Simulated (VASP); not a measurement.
# TiTe2 in VASP: single point with PBE

Aim: the single point of TiTe2 with PBE.

Everything below comes from runs of VASP 6.6.1. Logs are shortened: lines on timing, memory, paths and dates and some standing lists are left out, and cuts for length are marked.

## Step 1: The cell of the first run

The cell holds a slab with vacuum, 3 atoms: a = 3.777 Å, b = 3.777 Å, c = 18.415 Å, α = 90.00°, β = 90.00°, γ = 120.00°.

## Step 2: Single point, PBE

Contents of INCAR:

```
SYSTEM = TiTe2
ALGO     = Normal         ! electronic algorithm
EDIFF    = 1E-6           ! SCF threshold, eV
ENCUT    = 400            ! plane-wave cutoff, eV
GGA      = PE             ! functional
GGA_COMPAT= .FALSE.      
ISIF     = 2              ! what is computed and relaxed
ISMEAR   = -1             ! smearing method
LASPH    = .TRUE.         ! aspherical terms in the spheres
LCHARG   = .FALSE.        ! write CHGCAR
LREAL    = .FALSE.        ! projectors in reciprocal space
LWAVE    = .FALSE.        ! write WAVECAR
NBANDS   = 19             ! bands
NELM     = 120            ! most SCF steps
NELMDL   = -8           
PREC     = Accurate       ! precision mode
SIGMA    = 0.05           ! smearing width, eV
```

Contents of KPOINTS:

```
k-points
0
G
  15 15 1
  0 0 0
```

Contents of POSCAR:

```
TiTe2
1.0
    3.7770000000      0.0000000000      0.0000000000
   -1.8885000000      3.2709779501      0.0000000000
    0.0000000000      0.0000000000     18.4153488000
Te Ti
2 1
Direct
    0.3388330000      0.6607440000      0.4089290000
    0.6673940000      0.3380020000      0.5942990000
   -0.0012540000     -0.0001860000      0.5008470000
```

Potentials or basis: VASP PAW PBE potentials, release 64 (Te, Ti_sv).

Command:

```console
$ cat potpaw_PBE.64/Te/POTCAR potpaw_PBE.64/Ti_sv/POTCAR > POTCAR
$ mpirun -np 1 vasp_std > vasp.out
```

OUTCAR:

```text
SYSTEM = TiTe2
   EDIFF = 1E-6
   ENCUT = 400
   GGA = PE
   ISIF = 2
   ISMEAR = -1
   LASPH = .TRUE.
   LREAL = .FALSE.
   NELM = 120
   NELMDL = -8
   PREC = Accurate

 ion  position               nearest neighbor table
   1  0.339  0.661  0.409-   3 2.74   3 2.75   3 2.79
   2  0.667  0.338  0.594-   3 2.77   3 2.78   3 2.79
   3  0.999  1.000  0.501-   1 2.74   1 2.75   2 2.77   2 2.78   2 2.79   1 2.79

  LATTYP: Found a hexagonal cell.
 ALAT       =     3.7770000000
 C/A-ratio  =     4.8756549643

  Lattice vectors:

 A1 = (   3.7770000000,   0.0000000000,   0.0000000000)
 A2 = (  -1.8885000000,   3.2709779501,   0.0000000000)
 A3 = (   0.0000000000,   0.0000000000,  18.4153488000)

Analysis of symmetry for initial positions (statically):
=====================================================================
 Subroutine PRICEL returns:
 Original cell was already a primitive cell.

 Routine SETGRP: Setting up the symmetry group for a
 hexagonal supercell.

 Subroutine GETGRP returns: Found  1 space group operations
 (whereof  1 operations were pure point group operations)
 out of a pool of 24 trial point group operations.

The static configuration has the point symmetry C_1 .

Analysis of symmetry for dynamics (positions and initial velocities):
=====================================================================
 Subroutine PRICEL returns:
 Original cell was already a primitive cell.

 Routine SETGRP: Setting up the symmetry group for a
 hexagonal supercell.

 Subroutine GETGRP returns: Found  1 space group operations
 (whereof  1 operations were pure point group operations)
 out of a pool of 24 trial point group operations.

The dynamic configuration has the point symmetry C_1 .

 Subroutine INISYM returns: Found  1 space group operations
 (whereof  1 operations are pure point group operations),
 and found     1 'primitive' translations

----------------------------------------------------------------------------------------

                                     Primitive cell

  volume of cell :     227.5121

  direct lattice vectors                    reciprocal lattice vectors
     3.777000000  0.000000000  0.000000000     0.264760392  0.152859484  0.000000000
    -1.888500000  3.270977950  0.000000000     0.000000000  0.305718967  0.000000000
     0.000000000  0.000000000 18.415348800     0.000000000  0.000000000  0.054302528

  length of vectors
     3.777000000  3.777000000 18.415348800     0.305718967  0.305718967  0.054302528

  position of ions in fractional coordinates (direct lattice)
     0.338833000  0.660744000  0.408929000
     0.667394000  0.338002000  0.594299000
     0.998746000  0.999814000  0.500847000

  ion indices of the primitive-cell ions
   primitive index   ion index
                 1           1
                 2           2
                 3           3

----------------------------------------------------------------------------------------

 KPOINTS: k-points

Automatic generation of k-mesh.
 Grid dimensions read from file:
 generate k-points for:   15   15    1

 Generating k-lattice:

  Cartesian coordinates                     Fractional coordinates (reciprocal lattice)
     0.017650693  0.010190632  0.000000000     0.066666667  0.000000000  0.000000000
     0.000000000  0.020381264  0.000000000     0.000000000  0.066666667  0.000000000
     0.000000000  0.000000000  0.054302528     0.000000000  0.000000000  1.000000000

  Length of vectors
     0.020381264  0.020381264  0.054302528

  Shift w.r.t. Gamma in fractional coordinates (k-lattice)
     0.000000000  0.000000000  0.000000000

 Subroutine IBZKPT returns following result:
 ===========================================

 Found    113 irreducible k-points:

 Following reciprocal coordinates:
            Coordinates               Weight
  0.000000  0.000000  0.000000      1.000000
  0.066667 -0.000000  0.000000      2.000000
  0.000000  0.066667  0.000000      2.000000
 -0.066667  0.066667  0.000000      2.000000
  0.133333 -0.000000  0.000000      2.000000
  0.000000  0.133333  0.000000      2.000000
[... 16 lines left out ...]
  0.066667  0.066667  0.000000      2.000000
 -0.066667  0.133333  0.000000      2.000000
 [... further k-points ...]
   k-points           NKPTS =    113   k-points in BZ     NKDIM =    113   number of bands    NBANDS=     19
   number of dos      NEDOS =    301   number of ions     NIONS =      3
   total plane-waves  NPLWV =  94080
   dimension x,y,z NGX =    28 NGY =   28 NGZ =  120
   dimension x,y,z NGXF=    56 NGYF=   56 NGZF=  240
   ions per type =               2   1
   NGX,Y,Z   is equivalent  to a cutoff of  12.32, 12.32, 10.83 a.u.
   NGXF,Y,Z  is equivalent  to a cutoff of  24.65, 24.65, 21.67 a.u.
 SYSTEM =  TiTe2
   PREC   = accura    normal or accurate (medium, high low for compatibility)
   ISTART =      0    job   : 0-new  1-cont  2-samecut
   ICHARG =      2    charge: 1-file 2-atom 10-const
   ISPIN  =      1    spin polarized calculation?
   LNONCOLLINEAR =      F non collinear calculations
   LSORBIT =      F    spin-orbit coupling
   LASPH  =      T    aspherical Exc in radial PAW
   ENCUT  =  400.0 eV  29.40 Ry    5.42 a.u.   6.16  6.16 30.03*2*pi/ulx,y,z
   NELM   =    120;   NELMIN=  2; NELMDL= -8     # of ELM steps
   EDIFF  = 0.1E-05   stopping-criterion for ELM
   LREAL  =      F    real-space projection
   EDIFFG = 0.1E-04   stopping-criterion for IOM
   NSW    =      0    number of steps for IOM
   IBRION =     -1    ionic relax: 0-MD 1-quasi-New 2-CG
   NFREE  =      0    steps in history (QN), initial steepest desc. (CG)
   ISIF   =      2    stress and relaxation
   ISYM   =      2    0-nonsym 1-usesym 2-fastsym
   POTIM  = 0.5000    time-step for ionic-motion
   TEBEG  =    0.0;   TEEND  =   0.0 temperature during run
   PSTRESS=    0.0 pullay stress
   NELECT =      24.0000    total number of electrons
   NUPDOWN=      -1.0000    fix difference up-down
   EMIN   =  10.00;   EMAX   =-10.00  energy-range for DOS
   EFERMI =   0.00;   METHOD = LEGACY
   ISMEAR =    -1;   SIGMA  =   0.05  broadening in eV -4-tet -1-fermi 0-gaus
   EFERMI_NEDOS =   21; number of points for ismear=-14 and -15
   IALGO  =     38    algorithm
   IMIX   =      4    mixing-type and parameters
     AMIX     =   0.40;   BMIX     =  1.00
     AMIX_MAG =   1.60;   BMIX_MAG =  1.00
  volume/ion in A,a.u.               =      75.84       511.78
  Fermi-wavevector in a.u.,A,eV,Ry     =   0.773530  1.461759  8.141024  0.598348
  Thomas-Fermi vector in A             =   1.875394
   LORBIT       =      0    0 simple, 1 ext, 2 COOP (PROOUT), +10 PAW based schemes
   GGA     = PE    functional components
   LHFCALC =     F    Hartree Fock is set to
   AEXX    =    0.0000 exact exchange contribution
   IVDW    =     0    specifies the selected vdW correction
   LEPSILON=     F    determine dielectric tensor
   LRPA    =     F    only Hartree local field effects (RPA)
 non-spin polarized calculation
  energy-cutoff  :      400.00
  volume of cell :      227.51
 maximum number of plane-waves:      4154
 NGX is ok and might be reduce to    28

 number of electron      23.9999995 magnetization

 Free energy of the ion-electron system (eV)
  ---------------------------------------------------
  ext. energy  EPLUGINS =         0.00000000
  ---------------------------------------------------
  free energy    TOTEN  =       -16.17754934 eV

  energy without entropy =      -16.16693682  energy(sigma->0) =      -16.17224308

 E-fermi :  -0.7627     XC(G=0):  -4.1108

 val. band max:       -0.8083579036   @ k =  -0.4000   0.4000   0.0000
 cond. band min:      -0.7572616304   @ k =   0.0000   0.3333   0.0000
 fundamental gap:      0.0510962732
 Fermi energy:        -0.7626722818

 k-point     1 :       0.0000    0.0000    0.0000
  band No.  band energies     occupation
      1     -58.2914      2.00000
      2     -34.5483      2.00000
      3     -34.5464      2.00000
      4     -34.5171      2.00000
      5     -12.7751      2.00000
      6     -11.8891      2.00000
[... 11 lines left out ...]
     18       3.3809      0.00000
     19       3.8452      0.00000

 k-point     2 :       0.0667   -0.0000    0.0000
  band No.  band energies     occupation
      1     -58.2911      2.00000
      2     -34.5494      2.00000
      3     -34.5474      2.00000
      4     -34.5167      2.00000
      5     -12.7268      2.00000
      6     -11.8588      2.00000
[... 11 lines left out ...]
     18       3.4727      0.00000
     19       3.9076      0.00000

 k-point     3 :       0.0000    0.0667    0.0000
  band No.  band energies     occupation
      1     -58.2911      2.00000
      2     -34.5492      2.00000
      3     -34.5477      2.00000
      4     -34.5167      2.00000
      5     -12.7267      2.00000
      6     -11.8589      2.00000
[... 11 lines left out ...]
     18       3.4730      0.00000
     19       3.9079      0.00000

 k-point     4 :      -0.0667    0.0667    0.0000
  band No.  band energies     occupation
      1     -58.2911      2.00000
      2     -34.5501      2.00000
      3     -34.5468      2.00000
      4     -34.5167      2.00000
      5     -12.7270      2.00000
      6     -11.8586      2.00000
[... 407 lines left out ...]
     18       3.8118      0.00000
     19       4.2137      0.00000

 k-point    23 :       0.0667    0.0667    0.0000
  band No.  band energies     occupation
      1     -58.2909      2.00000
      2     -34.5516      2.00000
      3     -34.5495      2.00000
      4     -34.5159      2.00000
      5     -12.6315      2.00000
      6     -11.8002      2.00000
[... 11 lines left out ...]
     18       3.6286      0.00000
     19       4.0309      0.00000

 k-point    24 :      -0.0667    0.1333    0.0000
  band No.  band energies     occupation
      1     -58.2909      2.00000
      2     -34.5529      2.00000
      3     -34.5481      2.00000
      4     -34.5159      2.00000
      5     -12.6321      2.00000
      6     -11.7995      2.00000
[... 11 lines left out ...]
     18       3.6269      0.00000
     19       4.0287      0.00000

 [... further k-points ...]

------------------------ aborting loop because EDIFF is reached ----------------------------------------

  FORCE on cell =-STRESS in cart. coord.  units (eV):
  Direction    XX          YY          ZZ          XY          YZ          ZX
  --------------------------------------------------------------------------------------
  -------------------------------------------------------------------------------------
  Total       -0.0408013      0.1276197      0.7142356      0.0972435     -0.2531040      0.2801953
  in kB       -0.2873295      0.8987184      5.0297633      0.6848043     -1.7823995      1.9731808
  external PRESSURE =       1.8803841 kB  Pullay stress =       0.0000000 kB

 VOLUME and BASIS-vectors are now :
 -----------------------------------------------------------------------------
  energy-cutoff  :      400.00
  volume of cell :      227.51
      direct lattice vectors                 reciprocal lattice vectors
     3.777000000  0.000000000  0.000000000     0.264760392  0.152859484  0.000000000
    -1.888500000  3.270977950  0.000000000     0.000000000  0.305718967  0.000000000
     0.000000000  0.000000000 18.415348800     0.000000000  0.000000000  0.054302528

 POSITION                                       TOTAL-FORCE (eV/Angst)
 -----------------------------------------------------------------------------------
      0.03196      2.16128      7.53057        -0.120285      0.078238     -0.307221
      1.88243      1.10560     10.94422         0.044588     -0.070190      0.158498
      1.88411      3.27037      9.22327         0.075697     -0.008048      0.148723
 -----------------------------------------------------------------------------------
    total drift:                               -0.000184     -0.000027     -0.000387

  FREE ENERGIE OF THE ION-ELECTRON SYSTEM (eV)
  ---------------------------------------------------
  free  energy   TOTEN  =       -16.1775493350 eV

  energy  without entropy=      -16.1669368236  energy(sigma->0) =      -16.17224308
```

Run time: 8.6 min. Hardware: 1 thread of Intel Xeon 8481C, shared host; peak memory 0.51 GiB.

What came out:

| Property | Result |
| --- | --- |
| Free energy | -16.1775 eV |
| Largest force | 0.339 eV/Å |
| Band gap on the k mesh | zero (bands 12 and 13 overlap by 0.48 eV) |

Forces on the atoms (eV/Å):
```
Te  -0.120  0.078 -0.307
Te   0.045 -0.070  0.158
Ti   0.076 -0.008  0.149
```

Caveat: there is no dipole correction, which matters where the two faces differ; spin-orbit coupling is left out, which moves the levels of the heavy elements.

The gap in the log of VASP goes by the Fermi energy; the results here count the filled bands.